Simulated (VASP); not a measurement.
TiPb3O: relaxation of cell and atoms with PBE

The system is TiPb3O.

```xyz
5
Lattice="4.9853 0.0000 0.0000 0.0000 4.9853 0.0000 0.0000 0.0000 4.9853" Properties=species:S:1:pos:R:3 pbc="T T T"
Ti    0.0000    0.0000    0.0000
Pb    0.0000    2.4926    2.4926
Pb    2.4926    2.4926    0.0000
Pb    2.4926    0.0000    2.4926
O     2.4926    2.4926    2.4926
```

The cell was generated, and may not be a known phase.

- Program: VASP 6.6.1
- Task: relaxation of cell and atoms
- Functional: PBE
- Potentials or basis: VASP PAW PBE potentials, release 64 (Ti_sv, Pb_d, O)
- Cutoff: 600 eV
- k mesh: 8 × 8 × 8
- Occupations: gaussian, width 0.1 eV
- Spin: collinear spin
- Starting moments: [0.61, 0.0, 0.0, 0.0, 0.0] μB
- Dipole correction: no
- Further INCAR settings: ALGO = Normal; EDIFF = 1e-07; IBRION = 2; EDIFFG = -0.01; NSW = 100; ISIF = 3

- Relaxed volume: 23.60 Å³/atom
- Relaxed cell: a = 4.905 Å, b = 4.905 Å, c = 4.905 Å, α = 90.00°, β = 90.00°, γ = 90.00°
- Space group after relaxing (to 0.1 Å): Pm-3m (No. 221)
- Energy gained by relaxing: 10.1 meV/atom
- Ionic steps: 3
- Pressure after relaxing: 0.0 GPa
- Band gap on the k mesh: zero (filled and empty bands overlap)
- Net moment: 0.00 μB per cell
- Valence electrons inside the program's atomic spheres: Ti 9.99; Pb 11.94; O 4.97

The path:
| step | energy change (eV) | largest force (eV/Å) | pressure (GPa) | volume (Å³) |
| --- | --- | --- | --- | --- |
| 1 | 0.0000 | 0.0000 | -2.60 | 123.90 |
| 2 | -0.0481 | 0.0000 | 0.61 | 116.83 |
| 3 | -0.0503 | 0.0000 | 0.01 | 117.99 |

Final structure:
```
Ti Pb O
1.0
     4.90469    0.00000    0.00000
     0.00000    4.90469    0.00000
     0.00000    0.00000    4.90469
Ti Pb O
1 3 1
Direct
  0.00000 0.00000 0.00000
  0.00000 0.50000 0.50000
  0.50000 0.50000 0.00000
  0.50000 0.00000 0.50000
  0.50000 0.50000 0.50000
```

Levels at points of the mesh, in eV from the Fermi level:
Spin up:
| k point | band 26 | band 27 | band 28 | band 29 | band 30 | band 31 | band 32 | band 33 | band 34 | band 35 |
| --- | --- | --- | --- | --- | --- | --- | --- | --- | --- | --- |
| (0.00, 0.00, 0.00) | -5.29 | -0.21 | -0.21 | -0.21 | 0.26 | 0.26 | 0.26 | 0.41 | 0.41 | 1.90 |
| (0.50, 0.00, 0.00) | -2.12 | -1.12 | -0.64 | -0.63 | -0.63 | 0.06 | 0.06 | 0.27 | 0.75 | 2.75 |
| (0.50, 0.50, 0.00) | -1.57 | -1.57 | -0.92 | -0.92 | 0.40 | 0.40 | 0.41 | 0.43 | 0.59 | 2.04 |
| (0.50, 0.50, 0.50) | -3.21 | -1.44 | -1.44 | -1.44 | -0.19 | 0.04 | 0.57 | 0.57 | 0.82 | 0.82 |
Spin down:
| k point | band 26 | band 27 | band 28 | band 29 | band 30 | band 31 | band 32 | band 33 | band 34 | band 35 |
| --- | --- | --- | --- | --- | --- | --- | --- | --- | --- | --- |
| (0.00, 0.00, 0.00) | -5.29 | -0.21 | -0.21 | -0.21 | 0.26 | 0.26 | 0.26 | 0.41 | 0.41 | 1.90 |
| (0.50, 0.00, 0.00) | -2.12 | -1.12 | -0.64 | -0.63 | -0.63 | 0.06 | 0.06 | 0.27 | 0.75 | 2.75 |
| (0.50, 0.50, 0.00) | -1.57 | -1.57 | -0.92 | -0.92 | 0.40 | 0.40 | 0.41 | 0.43 | 0.59 | 2.04 |
| (0.50, 0.50, 0.50) | -3.21 | -1.44 | -1.44 | -1.44 | -0.19 | 0.04 | 0.57 | 0.57 | 0.82 | 0.82 |

Run time: 5.2 min on 2 MPI ranks on Intel(R) Xeon(R) 6975P-C (Granite Rapids) (shared host), peak memory 0.49 GiB a rank.

Caveat: spin-orbit coupling is left out, which moves the levels of the heavy elements.
